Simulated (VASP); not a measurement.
# MgO (rocksalt type) (Fm-3m) in VASP: a series of runs

The runs below take MgO (rocksalt type) through single point, with PBE.

Everything below comes from runs of VASP 6.6.1. Logs are shortened: lines on timing, memory, paths and dates and some standing lists are left out, and cuts for length are marked.

## (1) The cell of the first run

It takes space group Fm-3m (No. 225, cubic). Conventional cell: a = 4.211 Å, b = 4.211 Å, c = 4.211 Å, α = 90.00°, β = 90.00°, γ = 90.00°. Within 2.8 Å of Mg (site symmetry m-3m) lie 6 O at 2.11 Å. Within 2.8 Å of O (site symmetry m-3m) lie 6 Mg at 2.11 Å.

## (2) Single point, PBE (volume scaled by 0.97)

INCAR

```
  PREC = Accurate
  ENCUT = 520
  EDIFF = 1E-7
  ISMEAR = -1
  SIGMA = 0.05
  LREAL = F
  LASPH = T
  NELM = 100
  ALGO = Normal
  ISIF = 2
  LWAVE = F
  LCHARG = F
  GGA = PE
  NBANDS = 11
```

KPOINTS

```
Automatic mesh
0
Gamma
  16 16 16
```

POSCAR

```
MgO
1.0
    0.0000000000      2.1054329998      2.1054329998
    2.1054329998      0.0000000000      2.1054329998
    2.1054329998      2.1054329998      0.0000000000
Mg O
1 1
Direct
    0.0000000000      0.0000000000      0.0000000000
    0.5000000000      0.5000000000      0.5000000000
```

Potentials or basis: VASP PAW PBE potentials, release 64 (Mg, O).

Launch:

```
> cat potpaw_PBE.64/Mg/POTCAR potpaw_PBE.64/O/POTCAR > POTCAR
> mpirun -np 1 vasp_std > vasp.out
```

OUTCAR:

```text
PREC = Accurate
   ENCUT = 520
   EDIFF = 1E-7
   ISMEAR = -1
   LREAL = F
   LASPH = T
   NELM = 100
   ISIF = 2
   GGA = PE

 ion  position               nearest neighbor table
   1  0.000  0.000  0.000-   2 2.11   2 2.11   2 2.11   2 2.11   2 2.11   2 2.11
   2  0.500  0.500  0.500-   1 2.11   1 2.11   1 2.11   1 2.11   1 2.11   1 2.11

  LATTYP: Found a face centered cubic cell.
 ALAT       =     4.2108659996

  Lattice vectors:

 A1 = (   0.0000000000,   2.1054329998,   2.1054329998)
 A2 = (   2.1054329998,   0.0000000000,   2.1054329998)
 A3 = (   2.1054329998,   2.1054329998,   0.0000000000)

Analysis of symmetry for initial positions (statically):
=====================================================================
 Subroutine PRICEL returns:
 Original cell was already a primitive cell.

 Routine SETGRP: Setting up the symmetry group for a
 face centered cubic supercell.

 Subroutine GETGRP returns: Found 48 space group operations
 (whereof 48 operations were pure point group operations)
 out of a pool of 48 trial point group operations.

The static configuration has the point symmetry O_h .

Analysis of symmetry for dynamics (positions and initial velocities):
=====================================================================
 Subroutine PRICEL returns:
 Original cell was already a primitive cell.

 Routine SETGRP: Setting up the symmetry group for a
 face centered cubic supercell.

 Subroutine GETGRP returns: Found 48 space group operations
 (whereof 48 operations were pure point group operations)
 out of a pool of 48 trial point group operations.

The dynamic configuration has the point symmetry O_h .

 Subroutine INISYM returns: Found 48 space group operations
 (whereof 48 operations are pure point group operations),
 and found     1 'primitive' translations

----------------------------------------------------------------------------------------

                                     Primitive cell

  volume of cell :      18.6661

  direct lattice vectors                    reciprocal lattice vectors
     0.000000000  2.105433000  2.105433000    -0.237480841  0.237480841  0.237480841
     2.105433000  0.000000000  2.105433000     0.237480841 -0.237480841  0.237480841
     2.105433000  2.105433000  0.000000000     0.237480841  0.237480841 -0.237480841

  length of vectors
     2.977531903  2.977531903  2.977531903     0.411328883  0.411328883  0.411328883

  position of ions in fractional coordinates (direct lattice)
     0.000000000  0.000000000  0.000000000
     0.500000000  0.500000000  0.500000000

  ion indices of the primitive-cell ions
[... 79 lines left out ...]
   IBRION =     -1    ionic relax: 0-MD 1-quasi-New 2-CG
   NFREE  =      0    steps in history (QN), initial steepest desc. (CG)
   ISIF   =      2    stress and relaxation
   ISYM   =      2    0-nonsym 1-usesym 2-fastsym
   POTIM  = 0.5000    time-step for ionic-motion
   TEBEG  =    0.0;   TEEND  =   0.0 temperature during run
   PSTRESS=    0.0 pullay stress
   NELECT =       8.0000    total number of electrons
   NUPDOWN=      -1.0000    fix difference up-down
   EMIN   =  10.00;   EMAX   =-10.00  energy-range for DOS
   EFERMI =   0.00;   METHOD = LEGACY
   ISMEAR =    -1;   SIGMA  =   0.05  broadening in eV -4-tet -1-fermi 0-gaus
   EFERMI_NEDOS =   21; number of points for ismear=-14 and -15
   IALGO  =     38    algorithm
   IMIX   =      4    mixing-type and parameters
     AMIX     =   0.40;   BMIX     =  1.00
     AMIX_MAG =   1.60;   BMIX_MAG =  1.00
  volume/ion in A,a.u.               =       9.33        62.98
  Fermi-wavevector in a.u.,A,eV,Ry     =   1.234298  2.332485 20.728365  1.523492
  Thomas-Fermi vector in A             =   2.368994
   LORBIT       =      0    0 simple, 1 ext, 2 COOP (PROOUT), +10 PAW based schemes
   GGA     = PE    functional components
   LHFCALC =     F    Hartree Fock is set to
   AEXX    =    0.0000 exact exchange contribution
   IVDW    =     0    specifies the selected vdW correction
   LEPSILON=     F    determine dielectric tensor
   LRPA    =     F    only Hartree local field effects (RPA)
 non-spin polarized calculation
  energy-cutoff  :      520.00
  volume of cell :       18.67
 maximum number of plane-waves:       531
 NGX is ok and might be reduce to    24
   NGX = 11   NGY = 11   NGZ = 11

 number of electron       8.0000005 magnetization

 Free energy of the ion-electron system (eV)
  ---------------------------------------------------
  ext. energy  EPLUGINS =         0.00000000
  ---------------------------------------------------
  free energy    TOTEN  =       -11.90512982 eV

  energy without entropy =      -11.90512982  energy(sigma->0) =      -11.90512982

 E-fermi :   4.1953     XC(G=0): -11.0827

 val. band max:        3.1932515147   @ k =   0.0000   0.0000   0.0000
 cond. band min:       7.9280655166   @ k =   0.0000   0.0000   0.0000
 fundamental gap:      4.7348140019
 Fermi energy:         4.1953068765

 k-point     1 :       0.0000    0.0000    0.0000
  band No.  band energies     occupation
      1     -14.0746      2.00000
      2       3.1933      2.00000
      3       3.1933      2.00000
      4       3.1933      2.00000
      5       7.9281      0.00000
      6      18.9979      0.00000
      7      18.9979      0.00000
      8      18.9979      0.00000
      9      22.9169      0.00000
     10      24.6922      0.00000
     11      24.6922      0.00000
[... 309 lines left out ...]
 k-point    24 :      -0.0625    0.0625    0.0000
  band No.  band energies     occupation
      1     -13.9644      2.00000
      2       2.5484      2.00000
      3       3.0651      2.00000
      4       3.1465      2.00000
      5       8.5858      0.00000
      6      17.6995      0.00000
      7      19.2332      0.00000
      8      19.2600      0.00000
      9      23.5415      0.00000
     10      24.3343      0.00000
     11      24.6880      0.00000

 [... further k-points ...]
[... 5 lines left out ...]
  --------------------------------------------------------------------------------------
  -------------------------------------------------------------------------------------
  Total        0.4784931      0.4784931      0.4784931     -0.0000000      0.0000000      0.0000000
  in kB       41.0706860     41.0706860     41.0706860     -0.0000000      0.0000000      0.0000000
  external PRESSURE =      41.0706860 kB  Pullay stress =       0.0000000 kB

 VOLUME and BASIS-vectors are now :
 -----------------------------------------------------------------------------
  energy-cutoff  :      520.00
  volume of cell :       18.67
      direct lattice vectors                 reciprocal lattice vectors
     0.000000000  2.105433000  2.105433000    -0.237480841  0.237480841  0.237480841
     2.105433000  0.000000000  2.105433000     0.237480841 -0.237480841  0.237480841
     2.105433000  2.105433000  0.000000000     0.237480841  0.237480841 -0.237480841

 POSITION                                       TOTAL-FORCE (eV/Angst)
 -----------------------------------------------------------------------------------
      0.00000      0.00000      0.00000         0.000000      0.000000      0.000000
      2.10543      2.10543      2.10543        -0.000000     -0.000000     -0.000000
 -----------------------------------------------------------------------------------
    total drift:                               -0.000000     -0.000000      0.000000

  FREE ENERGIE OF THE ION-ELECTRON SYSTEM (eV)
  ---------------------------------------------------
  free  energy   TOTEN  =       -11.9051298231 eV

  energy  without entropy=      -11.9051298231  energy(sigma->0) =      -11.90512982
```

OSZICAR:

```text
N       E                     dE             d eps       ncg     rms          rms(c)
DAV:   1     0.132814236981E+02    0.13281E+02   -0.45743E+03  3622   0.642E+02
DAV:   2    -0.129002200104E+02   -0.26182E+02   -0.25498E+02  3693   0.134E+02
DAV:   3    -0.134643397209E+02   -0.56412E+00   -0.56372E+00  3840   0.170E+01
DAV:   4    -0.134656521476E+02   -0.13124E-02   -0.13124E-02  3523   0.948E-01
DAV:   5    -0.134656565718E+02   -0.44241E-05   -0.44242E-05  3724   0.535E-02    0.722E+00
DAV:   6    -0.119222006816E+02    0.15435E+01   -0.87741E+00  3322   0.163E+01    0.222E+00
DAV:   7    -0.119106854537E+02    0.11515E-01   -0.54592E-02  3532   0.209E+00    0.134E+00
DAV:   8    -0.119054927988E+02    0.51927E-02   -0.27442E-02  3376   0.186E+00    0.234E-01
DAV:   9    -0.119051323383E+02    0.36046E-03   -0.55258E-04  3685   0.164E-01    0.131E-01
DAV:  10    -0.119051280071E+02    0.43312E-05   -0.48050E-04  3559   0.162E-01    0.864E-03
DAV:  11    -0.119051299713E+02   -0.19642E-05   -0.25105E-06  3694   0.133E-02    0.544E-03
DAV:  12    -0.119051298199E+02    0.15141E-06   -0.59885E-07  3613   0.584E-03    0.479E-04
DAV:  13    -0.119051298231E+02   -0.31810E-08   -0.50562E-08  1874   0.124E-03
   1 F= -.11905130E+02 E0= -.11905130E+02  d E =-.349186E-10
```

stdout:

```text
POSCAR found type information on POSCAR MgO
 POSCAR found :  2 types and       2 ions
 scaLAPACK will be used
 LDA part: xc-table for (Slater+PW92), standard interpolation
 POSCAR, INCAR and KPOINTS ok, starting setup
 FFT: planning ... GRIDC
 FFT: planning ... GRID_SOFT
 FFT: planning ... GRID
 WAVECAR not read
 entering main loop
```

Run time: 17 s. Hardware: 1 thread of Intel Xeon 6975P-C, shared host; peak memory 0.16 GiB.

What came out:

| Quantity | Value |
| --- | --- |
| Free energy | -11.9051 eV |
| Pressure | 4.1 GPa |
| Band gap on the k mesh | 4.73 eV, direct |

Levels at points of the mesh, in eV from the valence-band top:
```
           k point  band 1  band 2  band 3  band 4  band 5  band 6  band 7  band 8  band 9
(0.00, 0.00, 0.00)  -17.27    0.00    0.00    0.00    4.73   15.80   15.80   15.80   19.72
(0.50, 0.00, 0.00)  -15.98   -4.62   -0.65   -0.65    7.90   12.62   16.32   16.32   20.90
(0.50, 0.50, 0.00)  -15.72   -4.09   -1.35   -1.35    9.12    9.98   13.11   18.99   18.99
```

Caveat: the cell differs from its parent crystal (volume scaled by 0.97). A k mesh can miss the band edges.

## (3) Single point, PBE

This run uses another cell than the first one, of 9.62 Å³/atom, 1.031 times its volume.

INCAR

```
SYSTEM = MgO
ALGO = Normal
EDIFF = 1E-7
ENCUT = 520
GGA = PE
ISIF = 2
ISMEAR = -1
LASPH = .True.
LCHARG = .False.
LREAL = .False.
LWAVE = .False.
NBANDS = 11
NELM = 100
PREC = Accurate
SIGMA = 0.05
```

KPOINTS

```
k-points
0
Gamma
  16 16 16
  0 0 0
```

POSCAR

```
MgO
1.0
    0.0000000000      2.1269184940      2.1269184940
    2.1269184940      0.0000000000      2.1269184940
    2.1269184940      2.1269184940      0.0000000000
Mg O
1 1
Direct
    0.0000000000      0.0000000000      0.0000000000
    0.5000000000      0.5000000000      0.5000000000
```

Potentials or basis: VASP PAW PBE potentials, release 64 (Mg, O).

Launch:

```
> cat potpaw_PBE.64/Mg/POTCAR potpaw_PBE.64/O/POTCAR > POTCAR
> mpirun -np 1 vasp_std > vasp.out
```

It took 16 s on 1 thread of Intel Xeon 6975P-C, shared host; peak memory 0.16 GiB.

The run converged. Its results:

```yaml
Free_energy: -11.9117 eV
Pressure: -0.7 GPa
Band_gap_on_the_k_mesh: 4.44 eV, direct
```

Levels at points of the mesh, in eV from the valence-band top:
```
           k point  band 1  band 2  band 3  band 4  band 5  band 6  band 7  band 8
(0.00, 0.00, 0.00)  -17.11    0.00    0.00    0.00    4.44   15.63   15.63   15.63
(0.50, 0.00, 0.00)  -15.90   -4.49   -0.62   -0.62    7.71   12.27   16.01   16.01
(0.50, 0.50, 0.00)  -15.66   -3.96   -1.31   -1.31    9.08    9.65   12.79   18.52
```

## (4) Single point, PBE

This run uses another cell than the first one, of 9.62 Å³/atom, 1.031 times its volume.

INCAR

```
PREC     = Accurate       # precision mode
ENCUT    = 520            # plane-wave cutoff, eV
EDIFF    = 1E-6           # SCF threshold, eV
ISMEAR   = -1             # smearing method
SIGMA    = 0.05           # smearing width, eV
LREAL    = F              # projectors in reciprocal space
LASPH    = T              # aspherical terms in the spheres
NELM     = 80             # most SCF steps
ALGO     = Normal         # electronic algorithm
ISIF     = 2              # what is computed and relaxed
LWAVE    = F              # write WAVECAR
LCHARG   = T              # write CHGCAR
GGA      = PE             # functional
LELF     = T              # ELF
LVHAR    = T            
NBANDS   = 11             # bands
```

KPOINTS

```
regular mesh
0
Gamma
  16 16 16
```

POSCAR is that of step 3.

Launch:

```
> cat potpaw_PBE.64/Mg/POTCAR potpaw_PBE.64/O/POTCAR > POTCAR
> mpirun -np 1 vasp_std > vasp.out
```

It took 16 s on 1 thread of Intel Xeon 6975P-C, shared host; peak memory 0.16 GiB.

It converged, with:

| Quantity | Value |
| --- | --- |
| Free energy | -11.9117 eV |
| Pressure | -0.8 GPa |
| Band gap on the k mesh | 4.44 eV, direct |

Levels at points of the mesh, in eV from the valence-band top:
```
           k point  band 1  band 2  band 3  band 4  band 5  band 6  band 7  band 8
(0.00, 0.00, 0.00)  -17.11    0.00    0.00    0.00    4.44   15.63   15.63   15.63
(0.50, 0.00, 0.00)  -15.90   -4.49   -0.62   -0.62    7.71   12.27   16.01   16.01
(0.50, 0.50, 0.00)  -15.66   -3.96   -1.31   -1.31    9.08    9.65   12.79   18.52
```

A k mesh can miss the band edges. A hybrid or GW would open this gap; PBE tends to underestimate it.

## (5) Single point, PBE (volume scaled by 1.03)

INCAR

```
SYSTEM = MgO
ALGO = Normal ; EDIFF = 1E-6
ENCUT = 520 ; GGA = PE
ISIF = 2 ; ISMEAR = -1
LASPH = .True. ; LCHARG = .True.
LELF = .True. ; LREAL = .False.
LVHAR = .True. ; LWAVE = .False.
NBANDS = 11 ; NELM = 100
PREC = Accurate ; SIGMA = 0.05
```

KPOINTS

```
k-points
0
Gamma
  16 16 16
  0 0 0
```

POSCAR

```
MgO
1.0
    0.0000000000      2.1479784625      2.1479784625
    2.1479784625      0.0000000000      2.1479784625
    2.1479784625      2.1479784625      0.0000000000
Mg O
1 1
Direct
    0.0000000000      0.0000000000      0.0000000000
    0.5000000000      0.5000000000      0.5000000000
```

Launch:

```
> cat potpaw_PBE.64/Mg/POTCAR potpaw_PBE.64/O/POTCAR > POTCAR
> mpirun -np 1 vasp_std > vasp.out
```

Wall time 15 s (1 thread of Intel Xeon 6975P-C, shared host); peak memory 0.16 GiB.

Results (log left out):

```yaml
Free_energy: -11.9021 eV
Pressure: -4.9 GPa
Band_gap_on_the_k_mesh: 4.17 eV, direct
```

Levels at points of the mesh, in eV from the valence-band top:
```
           k point  band 1  band 2  band 3  band 4  band 5  band 6  band 7  band 8  band 9
(0.00, 0.00, 0.00)  -16.97    0.00    0.00    0.00    4.17   15.46   15.46   15.46   19.23
(0.50, 0.00, 0.00)  -15.83   -4.36   -0.59   -0.59    7.53   11.94   15.71   15.71   20.02
(0.50, 0.50, 0.00)  -15.59   -3.85   -1.27   -1.27    9.04    9.34   12.48   18.09   18.09
```

Caveat: the cell differs from its parent crystal (volume scaled by 1.03). A k mesh can miss the band edges.

## (6) Single point, PBE (volume scaled by 1.06)

INCAR

```
ALGO = Normal
EDIFF = 1E-6
ENCUT = 520
GGA = PE
ISIF = 2
ISMEAR = -1
LASPH = True
LCHARG = False
LREAL = False
LWAVE = False
NBANDS = 11
NELM = 60
PREC = Accurate
SIGMA = 0.05
```

KPOINTS

```
k-points
0
Gamma
  16 16 16
```

POSCAR

```
MgO
1.0
    0.0000000000      2.1686333687      2.1686333687
    2.1686333687      0.0000000000      2.1686333687
    2.1686333687      2.1686333687      0.0000000000
Mg O
1 1
Direct
    0.0000000000      0.0000000000      0.0000000000
    0.5000000000      0.5000000000      0.5000000000
```

Potentials or basis: VASP PAW PBE potentials, release 64 (Mg, O).

Launch:

```
> cat potpaw_PBE.64/Mg/POTCAR potpaw_PBE.64/O/POTCAR > POTCAR
> mpirun -np 1 vasp_std > vasp.out
```

Wall time 16 s (1 thread of Intel Xeon 6975P-C, shared host); peak memory 0.16 GiB.

It converged, with:

```
Free energy            : -11.8786 eV
Pressure               : -8.5 GPa
Band gap on the k mesh : 3.92 eV, direct
```

Levels at points of the mesh, in eV from the valence-band top:
| k point | band 2 | band 3 | band 4 | band 5 | band 6 | band 7 |
| --- | --- | --- | --- | --- | --- | --- |
| (0.00, 0.00, 0.00) | 0.00 | 0.00 | 0.00 | 3.92 | 15.30 | 15.30 |
| (0.50, 0.00, 0.00) | -4.25 | -0.56 | -0.56 | 7.35 | 11.62 | 15.42 |
| (0.50, 0.50, 0.00) | -3.74 | -1.23 | -1.23 | 9.00 | 9.04 | 12.19 |

Caveat: the cell differs from its parent crystal (volume scaled by 1.06). A k mesh can miss the band edges.

## (7) Summary

| cell | gap on the mesh (eV) | pressure (GPa) |
| --- | --- | --- |
| a = 2.978 Å, angles 60.0°, 2 atoms | 4.73 | 4.1 |
| a = 3.008 Å, angles 60.0°, 2 atoms | 4.44 | -0.8 |
| a = 3.038 Å, angles 60.0°, 2 atoms | 4.17 | -4.9 |
| a = 3.067 Å, angles 60.0°, 2 atoms | 3.92 | -8.5 |

Alike in all rows: task single point; level PBE; potentials or basis VASP PAW PBE potentials, release 64 (Mg, O); no spin polarisation; k mesh 16 × 16 × 16; cutoff (eV) 520; smearing fermi-dirac 0.05 eV.

Absolute energies hang on the potentials; compare differences alone.
